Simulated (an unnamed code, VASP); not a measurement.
## Two plane-wave programs on KCoF3

```
K F Co
1.0
     4.07100    0.00000    0.00000
     0.00000    4.07100    0.00000
     0.00000    0.00000    4.07100
K F Co
1 3 1
Cartesian
  0.0000 0.0000 0.0000
  0.0000 2.0355 2.0355
  2.0355 0.0000 2.0355
  2.0355 2.0355 0.0000
  2.0355 2.0355 2.0355
```

Alike in both runs: task single point; functional LDA; k mesh 5 × 5 × 5; occupations fermi-dirac, width 0.02 eV; collinear spin; Hubbard terms Co d U = 3.32 eV.

|  | VASP | unnamed code |
| --- | --- | --- |
| version | VASP 6.6.1 | unnamed code |
| potentials or method | VASP PAW LDA potentials, release 64 (K_sv, F, Co_sv) | PAW, plane waves, scalar-relativistic |
| plane-wave cutoff (eV) | 700 | 420 |
| valence electrons in the cell | 47 | 47 |

The unnamed code gave:

```
pressure (GPa)                                                : -6.6
net moment per atom (μB)                                      : 0.60
size of the moment on the site where the two differ most (μB) : 2.57
```

Task: Estimate VASP's values.

Result: Pressure (GPa): -7.4; net moment per atom (μB): 0.60; size of the moment on the site where the two differ most (μB): 2.70.

LDA's correlation is that of Perdew and Zunger in VASP and of Perdew and Wang (1992) in the unnamed code. Site moments also hang on the region over which each program counts them. The programs project onto different local orbitals, so the same U acts differently, and such runs can settle in different states. The unnamed code's warnings: filled band counts differ across k points.

Time and hardware:

- unnamed code: 2.9 s of wall time on 2 threads of an Arm Neoverse V2, started by `dft run input.yaml --threads 2 --pin off --max-ram 5120MiB --backend cpu --events-out ev --progress --plain --runs-dir out`.

Each time is that of a single run on a shared host, so it is rough. A time includes anything else that the run computed. The unnamed code was a development build.
